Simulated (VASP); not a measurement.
A run of VASP 6.6.1 is set up as follows.

The input POSCAR:

```
BeS
1.0
    0.0000000000      4.8686124607      4.8686124607
    4.8686124607      0.0000000000      4.8686124607
    4.8686124607      4.8686124607      0.0000000000
Be S
8 8
Direct
    0.0154067510      0.0026061840     -0.0059767542
    0.0110584895     -0.0048218050      0.4994374721
    0.0001099903      0.5100741782     -0.0083149974
   -0.0122205249      0.4981291938      0.4983401369
    0.5124524739     -0.0028483475     -0.0013789350
    0.4870505753     -0.0064401306      0.5265228072
    0.4871556361      0.4991839091      0.0129636525
    0.4987048198      0.4974547717      0.4813154711
    0.1431611174      0.1396046626      0.1074121229
    0.1206443324      0.1179131641      0.6362115541
    0.1176902053      0.6339654316      0.1276117179
    0.1148994718      0.6273358220      0.6118357179
    0.6346952083      0.1145967161      0.1404050960
    0.6350817661      0.1223788101      0.6286351655
    0.6260499320      0.6234504234      0.1185784460
    0.6078571716      0.6226279098      0.6284924144
```

Contents of INCAR.step1:

```
PREC = Accurate ; ENCUT = 520
ISMEAR = -1 ; SIGMA = 0.039
LREAL = Auto ; LASPH = T
NELM = 80 ; NBANDS = 46
GGA = PE ; ALGO = Normal
EDIFF = 1E-4 ; LWAVE = T
LCHARG = F
```

File INCAR.step2:

```
PREC = Accurate ; ENCUT = 520
EDIFF = 1E-7 ; ISMEAR = -1
SIGMA = 0.039 ; LREAL = Auto
LASPH = T ; NELM = 80
ALGO = Normal ; ISIF = 2
LWAVE = F ; LCHARG = F
METAGGA = R2SCAN ; LMIXTAU = T
NBANDS = 46 ; ISTART = 1
```

Contents of KPOINTS:

```
regular mesh
0
Gamma
  2 2 2
```

Potentials or basis: VASP PAW PBE potentials, release 64 (Be, S).

Run with:

```bash
$ cat potpaw_PBE.64/Be/POTCAR potpaw_PBE.64/S/POTCAR > POTCAR
$ cp INCAR.step1 INCAR
$ mpirun -np 1 vasp_std > vasp.out
$ cp INCAR.step2 INCAR
$ mpirun -np 1 vasp_std > vasp.out
```

What does it give for the largest force?

1.022 eV/Å.

What does it give for the band gap on the k mesh?

3.28 eV, direct.

What does it give for the pressure?

0.9 GPa.

Stress tensor (GPa, compression positive):
```
 1.01  0.03 -0.11
 0.03  0.92 -0.20
-0.11 -0.20  0.83
```

Caveat: the k points lie up to 0.56 Å⁻¹ apart; the PAW data sets were made with another functional, which shifts forces and pressure a little. r2SCAN opens gaps a little over a GGA but as a rule still falls short of measured ones.

The r2SCAN single point behind this (16 atoms in its input) took 17 min of wall time on one MPI rank of AMD EPYC 7R43 (Zen 3). The host was shared, so the time is rough.
